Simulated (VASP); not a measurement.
# InSb in VASP: notebook

InSb is run at these levels: PBE+D3(BJ); tasks: single point.

All numbers are computed with VASP 6.6.1; they aren't measurements. Logs are shortened: lines on timing, memory, paths and dates and some standing lists are left out, and cuts for length are marked.

## Step 1: The cell of the first run

The cell holds a slab with vacuum, 2 atoms: a = 4.737 Å, b = 4.737 Å, c = 28.000 Å, α = 90.00°, β = 90.00°, γ = 120.00°.

## Step 2: Single point, PBE+D3(BJ) (biaxial strain +0.020, then relaxed in part)

Input file INCAR:

```
SYSTEM = InSb
PREC = Accurate
ENCUT = 400
EDIFF = 1E-6
ISMEAR = 0
SIGMA = 0.02
LREAL = .FALSE.
LASPH = .TRUE.
NELM = 120
ALGO = Normal
ISIF = 2
LWAVE = .FALSE.
LCHARG = .FALSE.
LDIPOL = .TRUE.
IDIPOL = 3
DIPOL = 0.5 0.5 0.500
GGA = PE
IVDW = 12
NBANDS = 16
GGA_COMPAT = .FALSE.
NELMDL = -8
```

Input file KPOINTS:

```
Automatic mesh
0
G
  6 6 1
  0 0 0
```

Input file POSCAR:

```
InSb
1.0
    4.7374612013      0.0000000000      0.0000000000
   -2.3687306006      4.1027617497      0.0000000000
    0.0000000000      0.0000000000     28.0000000000
In Sb
1 1
Direct
    0.3333333333      0.6666666667      0.5130602373
    0.6666666667      0.3333333333      0.4869397627
```

Potentials or basis: VASP PAW PBE potentials, release 64 (In_d, Sb).

Started as:

```sh
> cat potpaw_PBE.64/In_d/POTCAR potpaw_PBE.64/Sb/POTCAR > POTCAR
> mpirun -np 1 vasp_std > vasp.out
```

OUTCAR:

```text
SYSTEM = InSb
   PREC = Accurate
   ENCUT = 400
   EDIFF = 1E-6
   ISMEAR = 0
   LREAL = .FALSE.
   LASPH = .TRUE.
   NELM = 120
   ISIF = 2
   GGA = PE
   IVDW = 12
   NELMDL = -8
 IVDW          = 12

 ion  position               nearest neighbor table
   1  0.333  0.667  0.513-   2 2.83   2 2.83   2 2.83
   2  0.667  0.333  0.487-   1 2.83   1 2.83   1 2.83

  LATTYP: Found a hexagonal cell.
 ALAT       =     4.7374612013
 C/A-ratio  =     5.9103386414

  Lattice vectors:

 A1 = (   4.7374612013,   0.0000000000,   0.0000000000)
 A2 = (  -2.3687306006,   4.1027617497,   0.0000000000)
 A3 = (   0.0000000000,   0.0000000000,  28.0000000000)

Analysis of symmetry for initial positions (statically):
=====================================================================
 Subroutine PRICEL returns:
 Original cell was already a primitive cell.

 Routine SETGRP: Setting up the symmetry group for a
 hexagonal supercell.

 Subroutine GETGRP returns: Found  6 space group operations
 (whereof  6 operations were pure point group operations)
 out of a pool of 24 trial point group operations.

The static configuration has the point symmetry C_3v.

Analysis of symmetry for dynamics (positions and initial velocities):
=====================================================================
 Subroutine PRICEL returns:
 Original cell was already a primitive cell.

 Routine SETGRP: Setting up the symmetry group for a
 hexagonal supercell.

 Subroutine GETGRP returns: Found  6 space group operations
 (whereof  6 operations were pure point group operations)
 out of a pool of 24 trial point group operations.

The dynamic configuration has the point symmetry C_3v.

 Subroutine INISYM returns: Found  6 space group operations
 (whereof  6 operations are pure point group operations),
 and found     1 'primitive' translations

----------------------------------------------------------------------------------------

                                     Primitive cell

  volume of cell :     544.2269

  direct lattice vectors                    reciprocal lattice vectors
     4.737461201  0.000000000  0.000000000     0.211083523  0.121869129  0.000000000
    -2.368730601  4.102761750  0.000000000     0.000000000  0.243738258  0.000000000
     0.000000000  0.000000000 28.000000000     0.000000000  0.000000000  0.035714286

  length of vectors
     4.737461201  4.737461201 28.000000000     0.243738258  0.243738258  0.035714286

  position of ions in fractional coordinates (direct lattice)
     0.333333333  0.666666667  0.513060237
     0.666666667  0.333333333  0.486939763

  ion indices of the primitive-cell ions
   primitive index   ion index
                 1           1
                 2           2

----------------------------------------------------------------------------------------

 KPOINTS: Automatic mesh

Automatic generation of k-mesh.
 Grid dimensions read from file:
 generate k-points for:    6    6    1

 Generating k-lattice:

  Cartesian coordinates                     Fractional coordinates (reciprocal lattice)
     0.035180587  0.020311521  0.000000000     0.166666667  0.000000000  0.000000000
     0.000000000  0.040623043  0.000000000     0.000000000  0.166666667  0.000000000
     0.000000000  0.000000000  0.035714286     0.000000000  0.000000000  1.000000000

  Length of vectors
     0.040623043  0.040623043  0.035714286

  Shift w.r.t. Gamma in fractional coordinates (k-lattice)
     0.000000000  0.000000000  0.000000000

 Subroutine IBZKPT returns following result:
 ===========================================

 Found      7 irreducible k-points:

 Following reciprocal coordinates:
            Coordinates               Weight
  0.000000  0.000000  0.000000      1.000000
  0.166667 -0.000000  0.000000      6.000000
  0.333333  0.000000  0.000000      6.000000
  0.500000 -0.000000  0.000000      3.000000
  0.166667  0.166667  0.000000      6.000000
  0.333333  0.166667  0.000000     12.000000
  0.333333  0.333333  0.000000      2.000000
   k-points           NKPTS =      7   k-points in BZ     NKDIM =      7   number of bands    NBANDS=     16
   number of dos      NEDOS =    301   number of ions     NIONS =      2
   total plane-waves  NPLWV = 196608
   dimension x,y,z NGX =    32 NGY =   32 NGZ =  192
   dimension x,y,z NGXF=    64 NGYF=   64 NGZF=  384
   ions per type =               1   1
   NGX,Y,Z   is equivalent  to a cutoff of  11.23, 11.23, 11.40 a.u.
   NGXF,Y,Z  is equivalent  to a cutoff of  22.46, 22.46, 22.80 a.u.
 SYSTEM =  InSb
   PREC   = accura    normal or accurate (medium, high low for compatibility)
   ISTART =      0    job   : 0-new  1-cont  2-samecut
   ICHARG =      2    charge: 1-file 2-atom 10-const
   ISPIN  =      1    spin polarized calculation?
   LNONCOLLINEAR =      F non collinear calculations
   LSORBIT =      F    spin-orbit coupling
   LASPH  =      T    aspherical Exc in radial PAW
   ENCUT  =  400.0 eV  29.40 Ry    5.42 a.u.   7.73  7.73 45.66*2*pi/ulx,y,z
   NELM   =    120;   NELMIN=  2; NELMDL= -8     # of ELM steps
   EDIFF  = 0.1E-05   stopping-criterion for ELM
   LREAL  =      F    real-space projection
   EDIFFG = 0.1E-04   stopping-criterion for IOM
   NSW    =      0    number of steps for IOM
   IBRION =     -1    ionic relax: 0-MD 1-quasi-New 2-CG
   NFREE  =      0    steps in history (QN), initial steepest desc. (CG)
   ISIF   =      2    stress and relaxation
   ISYM   =      2    0-nonsym 1-usesym 2-fastsym
   POTIM  = 0.5000    time-step for ionic-motion
   TEBEG  =    0.0;   TEEND  =   0.0 temperature during run
   PSTRESS=    0.0 pullay stress
   NELECT =      18.0000    total number of electrons
   NUPDOWN=      -1.0000    fix difference up-down
   EMIN   =  10.00;   EMAX   =-10.00  energy-range for DOS
   EFERMI =   0.00;   METHOD = LEGACY
   ISMEAR =     0;   SIGMA  =   0.02  broadening in eV -4-tet -1-fermi 0-gaus
   EFERMI_NEDOS =   21; number of points for ismear=-14 and -15
   IALGO  =     38    algorithm
   IMIX   =      4    mixing-type and parameters
     AMIX     =   0.40;   BMIX     =  1.00
     AMIX_MAG =   1.60;   BMIX_MAG =  1.00
  volume/ion in A,a.u.               =     272.11      1836.31
  Fermi-wavevector in a.u.,A,eV,Ry     =   0.525500  0.993050  3.757246  0.276150
  Thomas-Fermi vector in A             =   1.545753
   LORBIT       =      0    0 simple, 1 ext, 2 COOP (PROOUT), +10 PAW based schemes
   GGA     = PE    functional components
   LHFCALC =     F    Hartree Fock is set to
   AEXX    =    0.0000 exact exchange contribution
   IVDW    =    12    specifies the selected vdW correction
   LEPSILON=     F    determine dielectric tensor
   LRPA    =     F    only Hartree local field effects (RPA)
 non-spin polarized calculation
 Gauss-broadening in eV      SIGMA  =   0.02
  energy-cutoff  :      400.00
  volume of cell :      544.23
 maximum number of plane-waves:      9961
 NGX is ok and might be reduce to    32
   NGX = 15   NGY = 15   NGZ = 91

 dipolmoment           0.000000      0.000000      0.000001 electrons x Angstroem

 number of electron      17.9999997 magnetization

 dipolmoment           0.000000      0.000000     -0.068416 electrons x Angstroem

 Free energy of the ion-electron system (eV)
  ---------------------------------------------------
  ext. energy  EPLUGINS =         0.00000000
  ---------------------------------------------------
  free energy    TOTEN  =        -6.17551971 eV

  energy without entropy =       -6.17551971  energy(sigma->0) =       -6.17551971

 E-fermi :  -3.5269     XC(G=0):  -1.5733

 val. band max:       -3.6522068118   @ k =   0.3333   0.3333   0.0000
 cond. band min:      -3.1787814569   @ k =   0.0000   0.0000   0.0000
 fundamental gap:      0.4734253549
 Fermi energy:        -3.5269340870

 k-point     1 :       0.0000    0.0000    0.0000
  band No.  band energies     occupation
      1     -17.8638      2.00000
      2     -17.7977      2.00000
      3     -17.7976      2.00000
      4     -17.7254      2.00000
      5     -17.7254      2.00000
      6     -12.7889      2.00000
[... 8 lines left out ...]
     15       1.1394      0.00000
     16       1.3763      0.00000

 k-point     2 :       0.1667   -0.0000    0.0000
  band No.  band energies     occupation
      1     -17.8588      2.00000
      2     -17.8026      2.00000
      3     -17.7973      2.00000
      4     -17.7282      2.00000
      5     -17.7200      2.00000
      6     -12.6028      2.00000
[... 8 lines left out ...]
     15       1.3469      0.00000
     16       1.4740      0.00000

 k-point     3 :       0.3333    0.0000    0.0000
  band No.  band energies     occupation
      1     -17.8487      2.00000
      2     -17.8129      2.00000
      3     -17.7969      2.00000
      4     -17.7337      2.00000
      5     -17.7089      2.00000
      6     -12.1287      2.00000
[... 8 lines left out ...]
     15       2.3252      0.00000
     16       2.3993      0.00000

 k-point     4 :       0.5000   -0.0000    0.0000
  band No.  band energies     occupation
      1     -17.8435      2.00000
      2     -17.8183      2.00000
      3     -17.7969      2.00000
      4     -17.7364      2.00000
      5     -17.7031      2.00000
      6     -11.7946      2.00000
[... 8 lines left out ...]
     15       2.9026      0.00000
     16       3.1029      0.00000

 k-point     5 :       0.1667    0.1667    0.0000
  band No.  band energies     occupation
      1     -17.8508      2.00000
      2     -17.8102      2.00000
      3     -17.7974      2.00000
      4     -17.7318      2.00000
      5     -17.7124      2.00000
      6     -12.2667      2.00000
[... 8 lines left out ...]
     15       1.8739      0.00000
     16       2.1137      0.00000

 k-point     6 :       0.3333    0.1667    0.0000
  band No.  band energies     occupation
      1     -17.8409      2.00000
      2     -17.8191      2.00000
      3     -17.7981      2.00000
      4     -17.7351      2.00000
      5     -17.7051      2.00000
      6     -11.8079      2.00000
[... 8 lines left out ...]
     15       2.6985      0.00000
     16       2.8996      0.00000

 k-point     7 :       0.3333    0.3333    0.0000
  band No.  band energies     occupation
      1     -17.8299      2.00000
      2     -17.8281      2.00000
      3     -17.7993      2.00000
      4     -17.7351      2.00000
      5     -17.7045      2.00000
      6     -11.6153      2.00000
[... 8 lines left out ...]
     15       2.8426      0.00000
     16       2.9271      0.00000

------------------------ aborting loop because EDIFF is reached ----------------------------------------

 vacuum level on the upper side and lower side of the slab       (xc-potential included)        -0.318         0.305

 Edisp (eV)   -0.26944

 E8    (eV) :    -0.1377

  FORCE on cell =-STRESS in cart. coord.  units (eV):
  Direction    XX          YY          ZZ          XY          YZ          ZX
  --------------------------------------------------------------------------------------
  -------------------------------------------------------------------------------------
  Total      -0.94571    -0.94571    -0.01682    -0.00000    -0.00000     0.00000
  in kB      -2.78413    -2.78413    -0.04952    -0.00000    -0.00000     0.00000
  external pressure =       -1.87 kB  Pullay stress =        0.00 kB

 VOLUME and BASIS-vectors are now :
 -----------------------------------------------------------------------------
  energy-cutoff  :      400.00
  volume of cell :      544.23
      direct lattice vectors                 reciprocal lattice vectors
     4.737461201  0.000000000  0.000000000     0.211083523  0.121869129  0.000000000
    -2.368730601  4.102761750  0.000000000     0.000000000  0.243738258  0.000000000
     0.000000000  0.000000000 28.000000000     0.000000000  0.000000000  0.035714286

 POSITION                                       TOTAL-FORCE (eV/Angst)
 -----------------------------------------------------------------------------------
     -0.00000      2.73517     14.36569         0.000000     -0.000000      0.002711
      2.36873      1.36759     13.63431        -0.000000      0.000000     -0.002711
 -----------------------------------------------------------------------------------
    total drift:                                0.000001     -0.000000      0.000079

  FREE ENERGIE OF THE ION-ELECTRON SYSTEM (eV)
  ---------------------------------------------------
  free  energy   TOTEN  =        -6.4449625283 eV

  energy  without entropy=       -6.4449625283  energy(sigma->0) =       -6.44496253

 vacuum level on the upper side and lower side of the slab         0.857         1.495
```

Wall time 72 s (1 thread of Intel Xeon (Emerald Rapids), shared host); peak memory 0.47 GiB.

What came out:

- Free energy: -6.4450 eV
- Band gap on the k mesh: 0.47 eV (least direct gap 0.55 eV)
- Dispersion energy per atom: -0.135 eV

Forces in eV/Å, atoms in the order of the input:
```
In   0.000  0.000  0.003
Sb   0.000  0.000 -0.003
```

Levels at points of the mesh, in eV from the valence-band top:
```tsv
k point	band 6	band 7	band 8	band 9	band 10	band 11	band 12	band 13
(0.00, 0.00, 0.00)	-9.14	-2.20	-0.08	-0.08	0.47	2.96	4.01	4.01
(0.50, 0.00, 0.00)	-8.14	-4.89	-1.15	-0.42	1.31	2.28	5.30	6.07
```

Caveat: the cell differs from its parent crystal (biaxial strain +0.020, then relaxed in part); semilocal functionals underestimate gaps, and a narrow one can read as zero; spin-orbit coupling is left out, which moves the levels of the heavy elements.

## Step 3: Single point, PBE+D3(BJ)

This run uses another cell than the first one.

Input file INCAR:

```
SYSTEM = InSb
ALGO     = Normal         ! electronic algorithm
DIPOL    = 0.5 0.5 0.500
EDIFF    = 1E-6           ! SCF threshold, eV
ENCUT    = 400            ! plane-wave cutoff, eV
GGA      = PE             ! functional
GGA_COMPAT= .False.      
IDIPOL   = 3            
ISIF     = 2              ! what is computed and relaxed
ISMEAR   = 0              ! smearing method
IVDW     = 12             ! dispersion correction
LASPH    = .True.         ! aspherical terms in the spheres
LCHARG   = .False.        ! write CHGCAR
LDIPOL   = .True.       
LREAL    = .False.        ! projectors in reciprocal space
LWAVE    = .False.        ! write WAVECAR
NBANDS   = 16             ! bands
NELM     = 120            ! most SCF steps
NELMDL   = -8           
PREC     = Accurate       ! precision mode
SIGMA    = 0.1            ! smearing width, eV
```

Input file KPOINTS:

```
k-points
0
Gamma
  12 12 1
  0 0 0
```

Input file POSCAR:

```
InSb
1.0
    4.6449375174      0.0000000000      0.0000000000
   -2.3224687587      4.0226338891      0.0000000000
    0.0000000000      0.0000000000     28.0000000000
In Sb
1 1
Direct
    0.3333333333      0.6666666667      0.5138337355
    0.6666666667      0.3333333333      0.4861662645
```

Potentials or basis: VASP PAW PBE potentials, release 64 (In_d, Sb).

Started as:

```sh
> cat potpaw_PBE.64/In_d/POTCAR potpaw_PBE.64/Sb/POTCAR > POTCAR
> mpirun -np 1 vasp_std > vasp.out
```

Wall time 3.8 min (1 thread of AMD EPYC (Zen 3), shared host); peak memory 0.42 GiB.

The run converged. Its results:

| Quantity | Value |
| --- | --- |
| Free energy | -6.4769 eV |
| Largest force | 0.005 eV/Å |
| Band gap on the k mesh | 0.75 eV |
| Dispersion energy per atom | -0.141 eV |

Forces in eV/Å, atoms in the order of the input:
```
In   0.000  0.000  0.005
Sb   0.000  0.000 -0.005
```

Levels at points of the mesh, in eV from the valence-band top:
| k point | band 7 | band 8 | band 9 | band 10 | band 11 | band 12 |
| --- | --- | --- | --- | --- | --- | --- |
| (0.00, 0.00, 0.00) | -2.31 | 0.00 | 0.00 | 0.75 | 2.83 | 4.12 |
| (0.50, 0.00, 0.00) | -4.98 | -1.16 | -0.53 | 1.28 | 2.33 | 5.24 |

Caveat: semilocal functionals underestimate gaps, and a narrow one can read as zero; spin-orbit coupling is left out, which moves the levels of the heavy elements.

## Step 4: Single point, PBE+D3(BJ)

This run uses another cell than the first one.

Input file INCAR:

```
PREC = Accurate
ENCUT = 400
EDIFF = 1E-6
ISMEAR = 0
SIGMA = 0.1
LREAL = F
LASPH = T
NELM = 120
ALGO = Normal
ISIF = 2
LWAVE = F
LCHARG = T
LDIPOL = T
IDIPOL = 3
DIPOL = 0.5 0.5 0.500
GGA = PE
IVDW = 12
LELF = T
LVHAR = T
LVACPOTAV = T
NBANDS = 16
GGA_COMPAT = F
NELMDL = -8
```

Input file KPOINTS:

```
Automatic mesh
0
Gamma
  12 12 1
```

POSCAR is that of step 3.

Started as:

```sh
> cat potpaw_PBE.64/In_d/POTCAR potpaw_PBE.64/Sb/POTCAR > POTCAR
> mpirun -np 1 vasp_std > vasp.out
```

It took 3.4 min on 1 thread of Intel Xeon 8481C, shared host; peak memory 0.46 GiB.

Results (log left out):

```yaml
Free_energy: -6.4769 eV
Largest_force: 0.005 eV/Å
Band_gap_on_the_k_mesh: 0.75 eV
Dispersion_energy_per_atom: -0.141 eV
```

Forces in eV/Å, atoms in the order of the input:
```
In   0.000  0.000  0.005
Sb   0.000  0.000 -0.005
```

Levels at points of the mesh, in eV from the valence-band top:
| k point | band 7 | band 8 | band 9 | band 10 | band 11 | band 12 |
| --- | --- | --- | --- | --- | --- | --- |
| (0.00, 0.00, 0.00) | -2.31 | 0.00 | 0.00 | 0.75 | 2.83 | 4.12 |
| (0.50, 0.00, 0.00) | -4.98 | -1.16 | -0.53 | 1.28 | 2.33 | 5.24 |

Caveat: semilocal functionals underestimate gaps, and a narrow one can read as zero; spin-orbit coupling is left out, which moves the levels of the heavy elements.
